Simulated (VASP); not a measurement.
# Mg9O8 (a cell with a defect) in VASP: single point with PBE+D3(BJ)

Aim: the single point of Mg9O8 (a cell with a defect) with PBE+D3(BJ).

Program: VASP 6.6.1. These are calculated values, not measurements. Logs are shortened: lines on timing, memory, paths and dates and some standing lists are left out, and cuts for length are marked.

**1. The cell of the first run**

The cell holds a defect, 17 atoms: a = 5.975 Å, b = 5.975 Å, c = 5.975 Å, α = 60.00°, β = 60.00°, γ = 60.00°.

**2. Single point, PBE+D3(BJ)**

INCAR reads:

```
PREC = Accurate
ENCUT = 520
EDIFF = 1E-6
ISMEAR = 0
SIGMA = 0.02
LREAL = F
LASPH = T
NELM = 120
ALGO = Normal
ISIF = 2
LWAVE = F
LCHARG = T
GGA = PE
IVDW = 12
LELF = T
LVHAR = T
NBANDS = 47
GGA_COMPAT = F
```

KPOINTS reads:

```
regular mesh
0
Gamma
  2 2 2
```

POSCAR reads:

```
Mg9O8
1.0
    0.0000000000      4.2250000000      4.2250000000
    4.2250000000      0.0000000000      4.2250000000
    4.2250000000      4.2250000000      0.0000000000
Mg O
9 8
Direct
    0.0058333728     -0.0019233136     -0.0020366864
    0.0176233136     -0.0556218935      0.5168656805
    0.0258551479      0.5253024852     -0.0762558580
    0.0174307692      0.5211076923      0.5166863905
    0.5025537278     -0.0037925444      0.0020846154
    0.4980389349     -0.0020964497      0.5060687574
    0.5026086391      0.4990867456      0.0021229586
    0.4262728994      0.5247644970      0.5243521893
    0.8630457988      0.3879904142      0.3601686391
    0.2498831953      0.2462192899      0.2576704142
    0.2577241420      0.2270678107      0.7571721893
    0.2559843787      0.7572546746      0.2293569231
    0.2578313609      0.7579537278      0.7572701775
    0.7515626036      0.2268153846      0.2526660355
    0.7577704142      0.2471585799      0.7478721893
    0.7517452071      0.7683586982      0.2527861538
    0.7299970414      0.7572718343      0.7553097041
```

Potentials or basis: VASP PAW PBE potentials, release 64 (Mg, O).

Started as:

```
> cat potpaw_PBE.64/Mg/POTCAR potpaw_PBE.64/O/POTCAR > POTCAR
> mpirun -np 1 vasp_std > vasp.out
```

OUTCAR:

```text
PREC = Accurate
   ENCUT = 520
   EDIFF = 1E-6
   ISMEAR = 0
   LREAL = F
   LASPH = T
   NELM = 120
   ISIF = 2
   GGA = PE
   IVDW = 12
 IVDW          = 12

 ion  position               nearest neighbor table
   1  0.006  0.998  0.998-  13 2.03  11 2.03  12 2.04  14 2.05  16 2.05  15 2.10   6 2.94   5 2.97
                             7 2.97   4 2.99   2 2.99   7 3.00   5 3.00   3 3.01   3 3.01   2 3.01
   2  0.018  0.944  0.517-  12 2.03  17 2.03  13 2.06   9 2.17  14 2.24  15 2.27  10 2.27   3 2.47
                             8 2.47   4 2.53   1 2.99   6 2.99   5 3.00   5 3.00   6 3.01   1 3.01
   3  0.026  0.525  0.924-  17 2.00  13 2.00  11 2.00   9 2.13  10 2.38   8 2.39  16 2.43  14 2.43
                             2 2.47   4 2.47   5 2.99   7 3.00   1 3.01   1 3.01   7 3.03   5 3.03
   4  0.017  0.521  0.517-  12 2.03  17 2.03  11 2.06   9 2.17  16 2.24  15 2.26  10 2.27   3 2.47
                             8 2.48   2 2.53   1 2.99   6 2.99   7 3.00   7 3.00   6 3.01   1 3.01
   5  0.503  0.996  0.002-  12 2.05  17 2.05  11 2.07  16 2.12  10 2.14  15 2.14   7 2.97   6 2.97
                             1 2.97   8 2.99   3 2.99   2 3.00   2 3.00   1 3.00   6 3.00   7 3.01
   6  0.498  0.998  0.506-  13 2.03  11 2.03  17 2.03  14 2.04  16 2.04  10 2.10   1 2.94   5 2.97
                             7 2.97   4 2.99   2 2.99   7 3.00   5 3.00   8 3.01   8 3.01   2 3.01
   7  0.503  0.499  0.002-  12 2.05  17 2.05  13 2.07  14 2.11  10 2.14  15 2.14   5 2.97   6 2.97
                             1 2.97   8 2.99   3 3.00   4 3.00   4 3.00   1 3.00   6 3.00   5 3.01
   8  0.426  0.525  0.524-  12 2.00  13 2.01  11 2.01   9 2.13  15 2.37   3 2.39  16 2.42  14 2.42
                             2 2.47   4 2.48   5 2.99   7 2.99   6 3.01   6 3.01   7 3.03   5 3.03
   9  0.863  0.388  0.360-  14 1.86  16 1.86  10 1.89  15 1.90   3 2.13   8 2.13   2 2.17   4 2.17
                             7 3.38   5 3.38   1 3.47   1 3.47   6 3.48   6 3.48   5 3.54   7 3.54
  10  0.250  0.246  0.258-   9 1.89   6 2.10   7 2.14   5 2.14   4 2.27   2 2.27   3 2.38
  11  0.258  0.227  0.757-   3 2.00   8 2.01   6 2.03   1 2.03   4 2.06   5 2.07
  12  0.256  0.757  0.229-   8 2.00   2 2.03   4 2.03   1 2.04   7 2.05   5 2.05
  13  0.258  0.758  0.757-   3 2.00   8 2.01   6 2.03   1 2.03   2 2.06   7 2.07
  14  0.752  0.227  0.253-   9 1.86   6 2.04   1 2.05   7 2.11   2 2.24   8 2.42   3 2.43
  15  0.758  0.247  0.748-   9 1.90   1 2.10   5 2.14   7 2.14   4 2.26   2 2.27   8 2.37
  16  0.752  0.768  0.253-   9 1.86   6 2.04   1 2.05   5 2.12   4 2.24   8 2.42   3 2.43
  17  0.730  0.757  0.755-   3 2.00   2 2.03   4 2.03   6 2.03   7 2.05   5 2.05

  LATTYP: Found a face centered cubic cell.
 ALAT       =     8.4500000000

  Lattice vectors:

 A1 = (   0.0000000000,   4.2250000000,   4.2250000000)
 A2 = (   4.2250000000,   0.0000000000,   4.2250000000)
 A3 = (   4.2250000000,   4.2250000000,   0.0000000000)

Analysis of symmetry for initial positions (statically):
=====================================================================
 Subroutine PRICEL returns:
 Original cell was already a primitive cell.

 Routine SETGRP: Setting up the symmetry group for a
 face centered cubic supercell.

 Subroutine GETGRP returns: Found  1 space group operations
 (whereof  1 operations were pure point group operations)
 out of a pool of 48 trial point group operations.

The static configuration has the point symmetry C_1 .

Analysis of symmetry for dynamics (positions and initial velocities):
=====================================================================
 Subroutine PRICEL returns:
 Original cell was already a primitive cell.

 Routine SETGRP: Setting up the symmetry group for a
 face centered cubic supercell.

 Subroutine GETGRP returns: Found  1 space group operations
 (whereof  1 operations were pure point group operations)
 out of a pool of 48 trial point group operations.

The dynamic configuration has the point symmetry C_1 .

 Subroutine INISYM returns: Found  1 space group operations
 (whereof  1 operations are pure point group operations),
 and found     1 'primitive' translations

----------------------------------------------------------------------------------------

                                     Primitive cell

  volume of cell :     150.8378

  direct lattice vectors                    reciprocal lattice vectors
     0.000000000  4.225000000  4.225000000    -0.118343195  0.118343195  0.118343195
     4.225000000  0.000000000  4.225000000     0.118343195 -0.118343195  0.118343195
     4.225000000  4.225000000  0.000000000     0.118343195  0.118343195 -0.118343195

  length of vectors
     5.975052301  5.975052301  5.975052301     0.204976427  0.204976427  0.204976427

  position of ions in fractional coordinates (direct lattice)
     0.005833373  0.998076686  0.997963314
     0.017623314  0.944378106  0.516865680
     0.025855148  0.525302485  0.923744142
     0.017430769  0.521107692  0.516686390
     0.502553728  0.996207456  0.002084615
     0.498038935  0.997903550  0.506068757
[... 9 lines left out ...]
     0.751745207  0.768358698  0.252786154
     0.729997041  0.757271834  0.755309704

  ion indices of the primitive-cell ions
   primitive index   ion index
                 1           1
                 2           2
                 3           3
                 4           4
                 5           5
                 6           6
[... 9 lines left out ...]
                16          16
                17          17

----------------------------------------------------------------------------------------

 KPOINTS: regular mesh

Automatic generation of k-mesh.
 Grid dimensions read from file:
 generate k-points for:    2    2    2

 Generating k-lattice:

  Cartesian coordinates                     Fractional coordinates (reciprocal lattice)
    -0.059171598  0.059171598  0.059171598     0.500000000  0.000000000  0.000000000
     0.059171598 -0.059171598  0.059171598     0.000000000  0.500000000  0.000000000
     0.059171598  0.059171598 -0.059171598     0.000000000  0.000000000  0.500000000

  Length of vectors
     0.102488213  0.102488213  0.102488213

  Shift w.r.t. Gamma in fractional coordinates (k-lattice)
     0.000000000  0.000000000  0.000000000

 Subroutine IBZKPT returns following result:
 ===========================================

 Found      8 irreducible k-points:

 Following reciprocal coordinates:
            Coordinates               Weight
  0.000000  0.000000  0.000000      1.000000
  0.500000  0.000000  0.000000      1.000000
  0.000000  0.500000  0.000000      1.000000
  0.000000  0.000000  0.500000      1.000000
  0.500000  0.500000  0.500000      1.000000
  0.500000  0.500000  0.000000      1.000000
  0.000000  0.500000  0.500000      1.000000
  0.500000  0.000000  0.500000      1.000000
   k-points           NKPTS =      8   k-points in BZ     NKDIM =      8   number of bands    NBANDS=     47
   number of dos      NEDOS =    301   number of ions     NIONS =     17
   total plane-waves  NPLWV = 110592
   dimension x,y,z NGX =    48 NGY =   48 NGZ =   48
   dimension x,y,z NGXF=    96 NGYF=   96 NGZF=   96
   ions per type =               9   8
   NGX,Y,Z   is equivalent  to a cutoff of  13.36, 13.36, 13.36 a.u.
   NGXF,Y,Z  is equivalent  to a cutoff of  26.71, 26.71, 26.71 a.u.
 SYSTEM =  unknown system
   PREC   = accura    normal or accurate (medium, high low for compatibility)
   ISTART =      0    job   : 0-new  1-cont  2-samecut
   ICHARG =      2    charge: 1-file 2-atom 10-const
   ISPIN  =      1    spin polarized calculation?
   LNONCOLLINEAR =      F non collinear calculations
   LSORBIT =      F    spin-orbit coupling
   LASPH  =      T    aspherical Exc in radial PAW
   ENCUT  =  520.0 eV  38.22 Ry    6.18 a.u.  11.11 11.11 11.11*2*pi/ulx,y,z
   NELM   =    120;   NELMIN=  2; NELMDL= -5     # of ELM steps
   EDIFF  = 0.1E-05   stopping-criterion for ELM
   LREAL  =      F    real-space projection
   EDIFFG = 0.1E-04   stopping-criterion for IOM
   NSW    =      0    number of steps for IOM
   IBRION =     -1    ionic relax: 0-MD 1-quasi-New 2-CG
   NFREE  =      0    steps in history (QN), initial steepest desc. (CG)
   ISIF   =      2    stress and relaxation
   ISYM   =      2    0-nonsym 1-usesym 2-fastsym
   POTIM  = 0.5000    time-step for ionic-motion
   TEBEG  =    0.0;   TEEND  =   0.0 temperature during run
   PSTRESS=    0.0 pullay stress
   NELECT =      66.0000    total number of electrons
   NUPDOWN=      -1.0000    fix difference up-down
   EMIN   =  10.00;   EMAX   =-10.00  energy-range for DOS
   EFERMI =   0.00;   METHOD = LEGACY
   ISMEAR =     0;   SIGMA  =   0.02  broadening in eV -4-tet -1-fermi 0-gaus
   EFERMI_NEDOS =   21; number of points for ismear=-14 and -15
   IALGO  =     38    algorithm
   IMIX   =      4    mixing-type and parameters
     AMIX     =   0.40;   BMIX     =  1.00
     AMIX_MAG =   1.60;   BMIX_MAG =  1.00
  volume/ion in A,a.u.               =       8.87        59.88
  Fermi-wavevector in a.u.,A,eV,Ry     =   1.242852  2.348650 21.016664  1.544681
  Thomas-Fermi vector in A             =   2.377188
   LORBIT       =      0    0 simple, 1 ext, 2 COOP (PROOUT), +10 PAW based schemes
   GGA     = PE    functional components
   LHFCALC =     F    Hartree Fock is set to
   AEXX    =    0.0000 exact exchange contribution
   IVDW    =    12    specifies the selected vdW correction
   LEPSILON=     F    determine dielectric tensor
   LRPA    =     F    only Hartree local field effects (RPA)
 non-spin polarized calculation
 Gauss-broadening in eV      SIGMA  =   0.02
  energy-cutoff  :      520.00
  volume of cell :      150.84
 maximum number of plane-waves:      4092
 NGX is ok and might be reduce to    48

 number of electron      65.9999999 magnetization

 Free energy of the ion-electron system (eV)
  ---------------------------------------------------
  ext. energy  EPLUGINS =         0.00000000
  ---------------------------------------------------
  free energy    TOTEN  =       -82.13512742 eV

  energy without entropy =      -82.13511548  energy(sigma->0) =      -82.13512145

 E-fermi :  10.1500     XC(G=0): -11.3944

 val. band max:       10.1031951980   @ k =   0.0000   0.0000   0.0000
 cond. band min:      10.1980887274   @ k =   0.0000   0.5000   0.0000
 fundamental gap:      0.0948935294
 Fermi energy:        10.1500380423

 k-point     1 :       0.0000    0.0000    0.0000
  band No.  band energies     occupation
      1     -13.7473      2.00000
      2     -12.5244      2.00000
      3     -12.5130      2.00000
      4     -12.4391      2.00000
      5     -12.3959      2.00000
      6     -12.2092      2.00000
[... 37 lines left out ...]
     44      15.8168      0.00000
     45      15.8782      0.00000

 k-point     2 :       0.5000    0.0000    0.0000
  band No.  band energies     occupation
      1     -13.1755      2.00000
      2     -13.1610      2.00000
      3     -12.4547      2.00000
      4     -12.4101      2.00000
      5     -12.3016      2.00000
      6     -12.2975      2.00000
[... 37 lines left out ...]
     44      14.9701      0.00000
     45      15.0799      0.00000

 k-point     3 :       0.0000    0.5000    0.0000
  band No.  band energies     occupation
      1     -13.2425      2.00000
      2     -13.0799      2.00000
      3     -12.4536      2.00000
      4     -12.3738      2.00000
      5     -12.3587      2.00000
      6     -12.2919      2.00000
[... 229 lines left out ...]
     44      14.7425      0.00000
     45      14.8748      0.00000

 k-point     8 :       0.5000    0.0000    0.5000
  band No.  band energies     occupation
      1     -13.0709      2.00000
      2     -12.9589      2.00000
      3     -12.5753      2.00000
      4     -12.5605      2.00000
      5     -12.4890      2.00000
      6     -12.4647      2.00000
[... 37 lines left out ...]
     44      14.5621      0.00000
     45      15.0775      0.00000
 [bands above 45 left out]

------------------------ aborting loop because EDIFF is reached ----------------------------------------

 Edisp (eV)   -5.60661

 E8    (eV) :    -2.2249

  FORCE on cell =-STRESS in cart. coord.  units (eV):
  Direction    XX          YY          ZZ          XY          YZ          ZX
  --------------------------------------------------------------------------------------
  -------------------------------------------------------------------------------------
  Total      32.88798    30.43632    32.89735     0.05434    -0.09413    -0.49907
  in kB     349.33144   323.29024   349.43094     0.57723    -0.99988    -5.30108
  external pressure =      340.68 kB  Pullay stress =        0.00 kB

 VOLUME and BASIS-vectors are now :
 -----------------------------------------------------------------------------
  energy-cutoff  :      520.00
  volume of cell :      150.84
      direct lattice vectors                 reciprocal lattice vectors
     0.000000000  4.225000000  4.225000000    -0.118343195  0.118343195  0.118343195
     4.225000000  0.000000000  4.225000000     0.118343195 -0.118343195  0.118343195
     4.225000000  4.225000000  0.000000000     0.118343195  0.118343195 -0.118343195

 POSITION                                       TOTAL-FORCE (eV/Angst)
 -----------------------------------------------------------------------------------
      8.43327      4.24104      4.24152         0.000774      0.015435      0.000524
      6.17376      2.25822      4.06446         0.000405     -0.005654     -0.003094
      6.12222      4.01206      2.32864        -0.004532      0.003153     -0.001629
      4.38468      2.25664      2.27532         0.000862      0.000568     -0.002339
      4.21778      2.13210      6.33227        -0.009684     -0.006292     -0.007302
      6.35428      4.24235      6.32036         0.000824      0.016544      0.001081
[... 9 lines left out ...]
      4.31434      4.24414      6.42244         0.023245     -0.020647      0.023272
      6.39066      6.27542      6.28371        -0.004718     -0.001517      0.009100
 -----------------------------------------------------------------------------------
    total drift:                                0.000056     -0.000770      0.000018

  FREE ENERGIE OF THE ION-ELECTRON SYSTEM (eV)
  ---------------------------------------------------
  free  energy   TOTEN  =       -87.7417399656 eV

  energy  without entropy=      -87.7417280287  energy(sigma->0) =      -87.74173400
```

Wall time 2 min (1 thread of Intel Xeon 8481C, shared host); peak memory 0.33 GiB.

What came out:

* Free energy: -87.7417 eV
* Pressure: 34.1 GPa
* Largest force: 0.041 eV/Å
* Band gap on the k mesh: zero (bands 33 and 34 overlap by 0.48 eV)
* Dispersion energy per atom: -0.330 eV

Forces in eV/Å, atoms in the order of the input:
```
Mg   0.001  0.015  0.001
Mg   0.000 -0.006 -0.003
Mg  -0.005  0.003 -0.002
Mg   0.001  0.001 -0.002
Mg  -0.010 -0.006 -0.007
Mg   0.001  0.017  0.001
Mg   0.006 -0.004  0.007
Mg  -0.005  0.010 -0.001
Mg   0.010 -0.007  0.007
O   -0.016  0.024  0.013
O   -0.003 -0.011 -0.004
O    0.009 -0.003 -0.005
O    0.005 -0.014  0.004
O   -0.026 -0.020 -0.025
O    0.012  0.023 -0.015
O    0.023 -0.021  0.023
O   -0.005 -0.002  0.009
```

Stress tensor (GPa, compression positive):
```
34.93  0.06 -0.53
 0.06 32.33 -0.10
-0.53 -0.10 34.94
```

Levels at points of the mesh, in eV from the Fermi level:
| k point | band 29 | band 30 | band 31 | band 32 | band 33 | band 34 | band 35 | band 36 | band 37 | band 38 |
| --- | --- | --- | --- | --- | --- | --- | --- | --- | --- | --- |
| (0.00, 0.00, 0.00) | -7.11 | -6.72 | -6.70 | -6.65 | -2.41 | -0.05 | 0.67 | 0.81 | 0.91 | 1.50 |
| (0.50, 0.00, 0.00) | -7.03 | -6.99 | -6.95 | -6.93 | -0.34 | -0.18 | 1.27 | 1.67 | 2.20 | 2.57 |
| (0.00, 0.50, 0.00) | -7.08 | -7.03 | -6.88 | -6.87 | -0.38 | 0.05 | 1.19 | 1.60 | 2.16 | 2.93 |
| (0.00, 0.00, 0.50) | -7.03 | -6.99 | -6.96 | -6.94 | -0.32 | -0.19 | 1.29 | 1.67 | 2.17 | 2.54 |
| (0.50, 0.50, 0.50) | -7.08 | -7.03 | -6.88 | -6.87 | -0.38 | 0.05 | 1.19 | 1.60 | 2.16 | 2.93 |
| (0.50, 0.50, 0.00) | -7.28 | -7.26 | -7.17 | -7.07 | 0.29 | 0.49 | 1.50 | 1.98 | 2.21 | 3.05 |
| (0.00, 0.50, 0.50) | -7.28 | -7.26 | -7.17 | -7.07 | 0.29 | 0.49 | 1.50 | 1.98 | 2.21 | 3.05 |
| (0.50, 0.00, 0.50) | -7.32 | -7.26 | -7.17 | -7.09 | 0.17 | 0.70 | 1.48 | 1.68 | 2.37 | 2.96 |

Caveat: the k points lie up to 0.64 Å⁻¹ apart.

The gap in the log of VASP goes by the Fermi energy; the results here count the filled bands.